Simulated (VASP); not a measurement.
# In3GaAs4 (P-4m2) in VASP: notebook

In3GaAs4 is run at these levels: r2SCAN; tasks: single point.

Everything below comes from runs of VASP 6.6.1. Logs are shortened: lines on timing, memory, paths and dates and some standing lists are left out, and cuts for length are marked.

## (1) The cell of the first run

The structure is tetragonal, space group P-4m2 (No. 115). The conventional cell has a = 4.194 Å, b = 4.194 Å, c = 11.908 Å, α = 90.00°, β = 90.00°, γ = 90.00°. Ga (site symmetry -4m2) has 4 As at 2.48 Å within 3.3 Å. Within 3.3 Å of As (site symmetry 2mm) lie 2 Ga at 2.48 Å and 2 In at 2.61 Å. As (site symmetry 2mm) has 4 In at 2.60 Å within 3.4 Å. In (site symmetry 2mm) has 4 As at 2.60 to 2.61 Å within 3.4 Å. In (site symmetry -4m2) has 4 As at 2.60 Å within 3.4 Å.

## (2) Single point, r2SCAN (26.18 Å³/atom)

Input file POSCAR:

```
In3GaAs4
1.0
    4.1942602137      0.0000000000      0.0000000000
    0.0000000000      4.1942602137      0.0000000000
    0.0000000000      0.0000000000     11.9075915234
Ga As In
1 4 3
Direct
    0.0000000000      0.0000000000      0.0000000000
    0.0000000000      0.5000000000      0.1110217121
    0.5000000000      0.0000000000      0.3705680706
    0.0000000000      0.5000000000      0.6294319294
    0.5000000000      0.0000000000      0.8889782879
    0.5000000000      0.5000000000      0.2412264174
    0.0000000000      0.0000000000      0.5000000000
    0.5000000000      0.5000000000      0.7587735826
```

Input file INCAR.step1:

```
SYSTEM = In3GaAs4
PREC = Accurate ; ENCUT = 520
ISMEAR = -1 ; SIGMA = 0.02
LREAL = .False. ; LASPH = .True.
NELM = 100 ; NBANDS = 46
GGA = PE ; ALGO = Normal
EDIFF = 1E-4 ; LWAVE = .True.
LCHARG = .False.
```

Input file INCAR.step2:

```
SYSTEM = In3GaAs4
PREC = Accurate ; ENCUT = 520
EDIFF = 1E-7 ; ISMEAR = -1
SIGMA = 0.02 ; LREAL = .False.
LASPH = .True. ; NELM = 100
ALGO = Normal ; ISIF = 2
LWAVE = .False. ; LCHARG = .False.
METAGGA = R2SCAN ; LMIXTAU = .True.
NBANDS = 46 ; ISTART = 1
```

Input file KPOINTS:

```
Automatic mesh
0
Gamma
  6 6 2
  0 0 0
```

Potentials or basis: VASP PAW PBE potentials, release 64 (Ga_d, As, In_d).

Launch:

```bash
> cat potpaw_PBE.64/Ga_d/POTCAR potpaw_PBE.64/As/POTCAR potpaw_PBE.64/In_d/POTCAR > POTCAR
> cp INCAR.step1 INCAR
> mpirun -np 1 vasp_std > vasp.out
> cp INCAR.step2 INCAR
> mpirun -np 1 vasp_std > vasp.out
```

OUTCAR:

```text
SYSTEM = In3GaAs4
   PREC = Accurate
   ENCUT = 520
   EDIFF = 1E-7
   ISMEAR = -1
   LREAL = .False.
   LASPH = .True.
   NELM = 100
   ISIF = 2
   METAGGA = R2SCAN
   ISTART = 1

 ion  position               nearest neighbor table
   1  0.000  0.000  0.000-   2 2.48   5 2.48   2 2.48   5 2.48
   2  0.000  0.500  0.111-   1 2.48   1 2.48   6 2.61   6 2.61
   3  0.500  0.000  0.371-   6 2.60   6 2.60   7 2.60   7 2.60
   4  0.000  0.500  0.629-   8 2.60   8 2.60   7 2.60   7 2.60
   5  0.500  0.000  0.889-   1 2.48   1 2.48   8 2.61   8 2.61
   6  0.500  0.500  0.241-   3 2.60   3 2.60   2 2.61   2 2.61
   7  0.000  0.000  0.500-   3 2.60   4 2.60   4 2.60   3 2.60
   8  0.500  0.500  0.759-   4 2.60   4 2.60   5 2.61   5 2.61

  LATTYP: Found a simple tetragonal cell.
 ALAT       =     4.1942602137
 C/A-ratio  =     2.8390206894

  Lattice vectors:

 A1 = (   4.1942602137,   0.0000000000,   0.0000000000)
 A2 = (   0.0000000000,   4.1942602137,   0.0000000000)
 A3 = (   0.0000000000,   0.0000000000,  11.9075915234)

Analysis of symmetry for initial positions (statically):
=====================================================================
 Subroutine PRICEL returns:
 Original cell was already a primitive cell.

 Routine SETGRP: Setting up the symmetry group for a
 simple tetragonal supercell.

 Subroutine GETGRP returns: Found  8 space group operations
 (whereof  8 operations were pure point group operations)
 out of a pool of 16 trial point group operations.

The static configuration has the point symmetry D_2d.

Analysis of symmetry for dynamics (positions and initial velocities):
=====================================================================
 Subroutine PRICEL returns:
 Original cell was already a primitive cell.

 Routine SETGRP: Setting up the symmetry group for a
 simple tetragonal supercell.

 Subroutine GETGRP returns: Found  8 space group operations
 (whereof  8 operations were pure point group operations)
 out of a pool of 16 trial point group operations.

The dynamic configuration has the point symmetry D_2d.

 Subroutine INISYM returns: Found  8 space group operations
 (whereof  8 operations are pure point group operations),
 and found     1 'primitive' translations

----------------------------------------------------------------------------------------

                                     Primitive cell

  volume of cell :     209.4762

  direct lattice vectors                    reciprocal lattice vectors
     4.194260214  0.000000000  0.000000000     0.238421068  0.000000000  0.000000000
     0.000000000  4.194260214  0.000000000     0.000000000  0.238421068  0.000000000
     0.000000000  0.000000000 11.907591523     0.000000000  0.000000000  0.083980039

  length of vectors
     4.194260214  4.194260214 11.907591523     0.238421068  0.238421068  0.083980039

  position of ions in fractional coordinates (direct lattice)
     0.000000000  0.000000000  0.000000000
     0.000000000  0.500000000  0.111021712
     0.500000000  0.000000000  0.370568071
     0.000000000  0.500000000  0.629431929
     0.500000000  0.000000000  0.888978288
     0.500000000  0.500000000  0.241226417
     0.000000000  0.000000000  0.500000000
     0.500000000  0.500000000  0.758773583

  ion indices of the primitive-cell ions
   primitive index   ion index
                 1           1
                 2           2
                 3           3
                 4           4
                 5           5
                 6           6
                 7           7
                 8           8

----------------------------------------------------------------------------------------

 KPOINTS: Automatic mesh

Automatic generation of k-mesh.
 Grid dimensions read from file:
 generate k-points for:    6    6    2

 Generating k-lattice:

  Cartesian coordinates                     Fractional coordinates (reciprocal lattice)
     0.039736845  0.000000000  0.000000000     0.166666667  0.000000000  0.000000000
     0.000000000  0.039736845  0.000000000     0.000000000  0.166666667  0.000000000
     0.000000000  0.000000000  0.041990019     0.000000000  0.000000000  0.500000000

  Length of vectors
     0.039736845  0.039736845  0.041990019

  Shift w.r.t. Gamma in fractional coordinates (k-lattice)
     0.000000000  0.000000000  0.000000000

 Subroutine IBZKPT returns following result:
 ===========================================

 Found     20 irreducible k-points:

 Following reciprocal coordinates:
            Coordinates               Weight
  0.000000  0.000000  0.000000      1.000000
  0.166667  0.000000  0.000000      4.000000
  0.333333  0.000000  0.000000      4.000000
  0.500000  0.000000  0.000000      2.000000
  0.166667  0.166667  0.000000      4.000000
  0.333333  0.166667  0.000000      8.000000
[... 12 lines left out ...]
  0.500000  0.333333  0.500000      4.000000
  0.500000  0.500000  0.500000      1.000000
[... 28 lines left out ...]
   PSTRESS=    0.0 pullay stress
   NELECT =      72.0000    total number of electrons
   NUPDOWN=      -1.0000    fix difference up-down
   EMIN   =  10.00;   EMAX   =-10.00  energy-range for DOS
   EFERMI =   0.00;   METHOD = LEGACY
   ISMEAR =    -1;   SIGMA  =   0.02  broadening in eV -4-tet -1-fermi 0-gaus
   EFERMI_NEDOS =   21; number of points for ismear=-14 and -15
   IALGO  =     38    algorithm
   IMIX   =      4    mixing-type and parameters
     AMIX     =   0.40;   BMIX     =  1.00
     AMIX_MAG =   1.60;   BMIX_MAG =  1.00
  volume/ion in A,a.u.               =      26.18       176.70
  Fermi-wavevector in a.u.,A,eV,Ry     =   1.146764  2.167070 17.892587  1.315068
  Thomas-Fermi vector in A             =   2.283447
   LORBIT       =      0    0 simple, 1 ext, 2 COOP (PROOUT), +10 PAW based schemes
   METAGGA = R2SCAN    functional components
   LHFCALC =     F    Hartree Fock is set to
   AEXX    =    0.0000 exact exchange contribution
   IVDW    =     0    specifies the selected vdW correction
   LEPSILON=     F    determine dielectric tensor
   LRPA    =     F    only Hartree local field effects (RPA)
 non-spin polarized calculation
  energy-cutoff  :      520.00
  volume of cell :      209.48
 maximum number of plane-waves:      5672
 NGX is ok and might be reduce to    32
   NGX = 15   NGY = 15   NGZ = 45

 number of electron      71.9999997 magnetization

 Free energy of the ion-electron system (eV)
  ---------------------------------------------------
  ext. energy  EPLUGINS =         0.00000000
  ---------------------------------------------------
  free energy    TOTEN  =      -141.03190953 eV

  energy without entropy =     -141.03190606  energy(sigma->0) =     -141.03190779

 E-fermi :   4.4339     XC(G=0):  -9.8255

 val. band max:        4.2596225546   @ k =   0.0000   0.0000   0.0000
 cond. band min:       4.5940007852   @ k =   0.0000   0.0000   0.0000
 fundamental gap:      0.3343782306
 Fermi energy:         4.4338708834

 k-point     1 :       0.0000    0.0000    0.0000
  band No.  band energies     occupation
      1     -11.1306      2.00000
      2     -11.0600      2.00000
      3     -11.0600      2.00000
      4     -11.0242      2.00000
      5     -10.9764      2.00000
      6     -10.8201      2.00000
[... 38 lines left out ...]
     45       8.4615      0.00000
     46       8.4880      0.00000

 k-point     2 :       0.1667    0.0000    0.0000
  band No.  band energies     occupation
      1     -11.1266      2.00000
      2     -11.0693      2.00000
      3     -11.0596      2.00000
      4     -11.0210      2.00000
      5     -10.9784      2.00000
      6     -10.8128      2.00000
[... 38 lines left out ...]
     45       8.6551      0.00000
     46       9.2314      0.00000

 k-point     3 :       0.3333    0.0000    0.0000
  band No.  band energies     occupation
      1     -11.1196      2.00000
      2     -11.0863      2.00000
      3     -11.0587      2.00000
      4     -11.0151      2.00000
      5     -10.9823      2.00000
      6     -10.8012      2.00000
[... 822 lines left out ...]
     45      10.9201      0.00000
     46      11.2015      0.00000

 k-point    20 :       0.5000    0.5000    0.5000
  band No.  band energies     occupation
      1     -11.1232      2.00000
      2     -11.1232      2.00000
      3     -11.0292      2.00000
      4     -11.0087      2.00000
      5     -10.9929      2.00000
      6     -10.8453      2.00000
[... 38 lines left out ...]
     45      12.1589      0.00000
     46      12.1590      0.00000

------------------------ aborting loop because EDIFF is reached ----------------------------------------

  FORCE on cell =-STRESS in cart. coord.  units (eV):
  Direction    XX          YY          ZZ          XY          YZ          ZX
  --------------------------------------------------------------------------------------
  -------------------------------------------------------------------------------------
  Total        2.6139031      2.6139031      2.6283682      0.0000000      0.0000000      0.0000000
  in kB       19.9924213     19.9924213     20.1030572      0.0000000      0.0000000      0.0000000
  external PRESSURE =      20.0292999 kB  Pullay stress =       0.0000000 kB

 VOLUME and BASIS-vectors are now :
 -----------------------------------------------------------------------------
  energy-cutoff  :      520.00
  volume of cell :      209.48
      direct lattice vectors                 reciprocal lattice vectors
     4.194260214  0.000000000  0.000000000     0.238421068  0.000000000  0.000000000
     0.000000000  4.194260214  0.000000000     0.000000000  0.238421068  0.000000000
     0.000000000  0.000000000 11.907591523     0.000000000  0.000000000  0.083980039

 POSITION                                       TOTAL-FORCE (eV/Angst)
 -----------------------------------------------------------------------------------
      0.00000      0.00000      0.00000         0.000000      0.000000      0.000000
      0.00000      2.09713      1.32200         0.000000      0.000000     -0.027821
      2.09713      0.00000      4.41257         0.000000     -0.000000      0.002180
      0.00000      2.09713      7.49502         0.000000      0.000000     -0.002180
      2.09713      0.00000     10.58559         0.000000      0.000000      0.027821
      2.09713      2.09713      2.87243        -0.000000      0.000000     -0.001485
      0.00000      0.00000      5.95380         0.000000      0.000000      0.000000
      2.09713      2.09713      9.03517         0.000000      0.000000      0.001485
 -----------------------------------------------------------------------------------
    total drift:                                0.000000     -0.000000      0.000000

  FREE ENERGIE OF THE ION-ELECTRON SYSTEM (eV)
  ---------------------------------------------------
  free  energy   TOTEN  =      -141.0319095330 eV

  energy  without entropy=     -141.0319060559  energy(sigma->0) =     -141.03190779
```

Run time: 6.6 min. Hardware: 1 thread of Intel Xeon 6975P-C (Granite Rapids), shared host; peak memory 0.43 GiB.

Results:

| Quantity | Value |
| --- | --- |
| Free energy | -141.0319 eV |
| Pressure | 2.0 GPa |
| Largest force | 0.028 eV/Å |
| Band gap on the k mesh | 0.33 eV |

Forces on the atoms (eV/Å):
```
Ga   0.000  0.000  0.000
As   0.000  0.000 -0.028
As   0.000  0.000  0.002
As   0.000  0.000 -0.002
As   0.000  0.000  0.028
In   0.000  0.000 -0.001
In   0.000  0.000  0.000
In   0.000  0.000  0.001
```

Levels at points of the mesh, in eV from the valence-band top:
```tsv
k point	band 34	band 35	band 36	band 37	band 38	band 39
(0.00, 0.00, 0.00)	-0.10	0.00	0.00	0.33	1.73	1.93
(0.50, 0.00, 0.00)	-1.01	-0.94	-0.92	1.05	1.43	2.71
(0.50, 0.50, 0.00)	-2.53	-2.53	-2.44	1.76	1.76	2.15
(0.00, 0.00, 0.50)	-0.67	-0.47	-0.47	1.62	1.70	2.24
(0.50, 0.00, 0.50)	-1.00	-0.94	-0.94	1.72	2.37	2.45
(0.50, 0.50, 0.50)	-2.80	-2.80	-2.75	2.70	2.70	2.81
```

Caveat: the PAW data sets were made with another functional, which shifts forces and pressure a little; spin-orbit coupling is left out, which moves the levels of the heavy elements.

## (3) Single point, r2SCAN

This run uses another cell than the first one, of 26.99 Å³/atom.

Changes to POSCAR since step 2:

```diff
@@ -2,5 +2,5 @@
 1.0
-    4.1942602137      0.0000000000      0.0000000000
-    0.0000000000      4.1942602137      0.0000000000
-    0.0000000000      0.0000000000     11.9075915234
+    4.2370617435      0.0000000000      0.0000000000
+    0.0000000000      4.2370617435      0.0000000000
+    0.0000000000      0.0000000000     12.0291059520
 Ga As In
```

Input file INCAR.step1:

```
PREC = Accurate
ENCUT = 520
ISMEAR = -1
SIGMA = 0.02
LREAL = False
LASPH = True
NELM = 60
NBANDS = 46
GGA = PE
ALGO = Normal
EDIFF = 1E-4
LWAVE = True
LCHARG = False
```

Input file INCAR.step2:

```
PREC = Accurate
ENCUT = 520
EDIFF = 1E-6
ISMEAR = -1
SIGMA = 0.02
LREAL = False
LASPH = True
NELM = 60
ALGO = Normal
ISIF = 2
LWAVE = False
LCHARG = True
METAGGA = R2SCAN
LMIXTAU = True
LELF = True
LVHAR = True
NBANDS = 46
ISTART = 1
```

Input file KPOINTS:

```
regular mesh
0
Gamma
  6 6 2
```

Potentials or basis: VASP PAW PBE potentials, release 64 (Ga_d, As, In_d).

Launch:

```bash
> cat potpaw_PBE.64/Ga_d/POTCAR potpaw_PBE.64/As/POTCAR potpaw_PBE.64/In_d/POTCAR > POTCAR
> cp INCAR.step1 INCAR
> mpirun -np 1 vasp_std > vasp.out
> cp INCAR.step2 INCAR
> mpirun -np 1 vasp_std > vasp.out
```

Run time: 5.6 min. Hardware: 1 thread of Intel Xeon 6975P-C (Granite Rapids), shared host; peak memory 0.44 GiB.

Results (log left out):

| Property | Result |
| --- | --- |
| Free energy | -141.0724 eV |
| Pressure | 0.0 GPa |
| Largest force | 0.004 eV/Å |
| Band gap on the k mesh | 0.16 eV |

Forces in eV/Å, atoms in the order of the input:
```
Ga   0.000  0.000  0.000
As   0.000  0.000  0.004
As   0.000  0.000  0.002
As   0.000  0.000 -0.002
As   0.000  0.000 -0.004
In   0.000  0.000  0.000
In   0.000  0.000  0.000
In   0.000  0.000  0.000
```

Levels at points of the mesh, in eV from the valence-band top:
| k point | band 32 | band 33 | band 34 | band 35 | band 36 | band 37 | band 38 | band 39 | band 40 | band 41 |
| --- | --- | --- | --- | --- | --- | --- | --- | --- | --- | --- |
| (0.00, 0.00, 0.00) | -1.33 | -1.33 | -0.10 | 0.00 | 0.00 | 0.16 | 1.77 | 1.92 | 2.51 | 2.71 |
| (0.50, 0.00, 0.00) | -1.06 | -1.04 | -0.97 | -0.90 | -0.88 | 0.99 | 1.35 | 2.64 | 3.18 | 4.86 |
| (0.50, 0.50, 0.00) | -2.98 | -2.50 | -2.43 | -2.43 | -2.34 | 1.81 | 1.81 | 2.15 | 2.29 | 4.53 |
| (0.00, 0.00, 0.50) | -1.94 | -0.64 | -0.64 | -0.45 | -0.45 | 1.58 | 1.71 | 2.19 | 2.20 | 2.49 |
| (0.50, 0.00, 0.50) | -1.93 | -1.58 | -0.95 | -0.90 | -0.90 | 1.65 | 2.28 | 2.35 | 2.42 | 4.65 |
| (0.50, 0.50, 0.50) | -2.78 | -2.75 | -2.68 | -2.68 | -2.64 | 2.71 | 2.71 | 2.83 | 2.83 | 3.00 |

Caveat: the PAW data sets were made with another functional, which shifts forces and pressure a little; spin-orbit coupling is left out, which moves the levels of the heavy elements.

## (4) Single point, r2SCAN

This run uses another cell than the first one, of 26.99 Å³/atom.

POSCAR is that of step 3.

Input file INCAR.step1:

```
SYSTEM = In3GaAs4
ALGO     = Normal         ! electronic algorithm
EDIFF    = 1E-4           ! SCF threshold, eV
ENCUT    = 520            ! plane-wave cutoff, eV
GGA      = PE             ! functional
ISMEAR   = -1             ! smearing method
LASPH    = .TRUE.         ! aspherical terms in the spheres
LCHARG   = .FALSE.        ! write CHGCAR
LREAL    = .FALSE.        ! projectors in reciprocal space
LWAVE    = .TRUE.         ! write WAVECAR
NBANDS   = 46             ! bands
NELM     = 60             ! most SCF steps
PREC     = Accurate       ! precision mode
SIGMA    = 0.02           ! smearing width, eV
```

Input file INCAR.step2:

```
SYSTEM = In3GaAs4
ALGO     = Normal         ! electronic algorithm
EDIFF    = 1E-6           ! SCF threshold, eV
ENCUT    = 520            ! plane-wave cutoff, eV
ISIF     = 2              ! what is computed and relaxed
ISMEAR   = -1             ! smearing method
ISTART   = 1            
LASPH    = .TRUE.         ! aspherical terms in the spheres
LCHARG   = .TRUE.         ! write CHGCAR
LELF     = .TRUE.         ! ELF
LMIXTAU  = .TRUE.       
LREAL    = .FALSE.        ! projectors in reciprocal space
LVHAR    = .TRUE.       
LWAVE    = .FALSE.        ! write WAVECAR
METAGGA  = R2SCAN         ! meta-GGA
NBANDS   = 46             ! bands
NELM     = 60             ! most SCF steps
PREC     = Accurate       ! precision mode
SIGMA    = 0.02           ! smearing width, eV
```

Input file KPOINTS:

```
k-points
0
G
  6 6 2
  0 0 0
```

Launch:

```bash
> cat potpaw_PBE.64/Ga_d/POTCAR potpaw_PBE.64/As/POTCAR potpaw_PBE.64/In_d/POTCAR > POTCAR
> cp INCAR.step1 INCAR
> mpirun -np 1 vasp_std > vasp.out
> cp INCAR.step2 INCAR
> mpirun -np 1 vasp_std > vasp.out
```

Wall time 5.5 min (1 thread of Intel Xeon 6975P-C (Granite Rapids), shared host); peak memory 0.43 GiB.

It converged, with:

| Item | Value |
| --- | --- |
| Free energy | -141.0724 eV |
| Pressure | 0.0 GPa |
| Largest force | 0.004 eV/Å |
| Band gap on the k mesh | 0.16 eV |

Forces in eV/Å, atoms in the order of the input:
```
Ga   0.000  0.000  0.000
As   0.000  0.000  0.004
As   0.000  0.000  0.002
As   0.000  0.000 -0.002
As   0.000  0.000 -0.004
In   0.000  0.000  0.000
In   0.000  0.000  0.000
In   0.000  0.000  0.000
```

Levels at points of the mesh, in eV from the valence-band top:
| k point | band 32 | band 33 | band 34 | band 35 | band 36 | band 37 | band 38 | band 39 | band 40 | band 41 |
| --- | --- | --- | --- | --- | --- | --- | --- | --- | --- | --- |
| (0.00, 0.00, 0.00) | -1.33 | -1.33 | -0.10 | 0.00 | 0.00 | 0.16 | 1.77 | 1.92 | 2.51 | 2.71 |
| (0.50, 0.00, 0.00) | -1.06 | -1.04 | -0.97 | -0.90 | -0.88 | 0.99 | 1.35 | 2.64 | 3.18 | 4.86 |
| (0.50, 0.50, 0.00) | -2.98 | -2.50 | -2.43 | -2.43 | -2.34 | 1.81 | 1.81 | 2.15 | 2.29 | 4.53 |
| (0.00, 0.00, 0.50) | -1.94 | -0.64 | -0.64 | -0.45 | -0.45 | 1.58 | 1.71 | 2.19 | 2.20 | 2.49 |
| (0.50, 0.00, 0.50) | -1.93 | -1.58 | -0.95 | -0.90 | -0.90 | 1.65 | 2.28 | 2.35 | 2.42 | 4.65 |
| (0.50, 0.50, 0.50) | -2.78 | -2.75 | -2.68 | -2.68 | -2.64 | 2.71 | 2.71 | 2.83 | 2.83 | 3.00 |

Caveat: the PAW data sets were made with another functional, which shifts forces and pressure a little; spin-orbit coupling is left out, which moves the levels of the heavy elements.
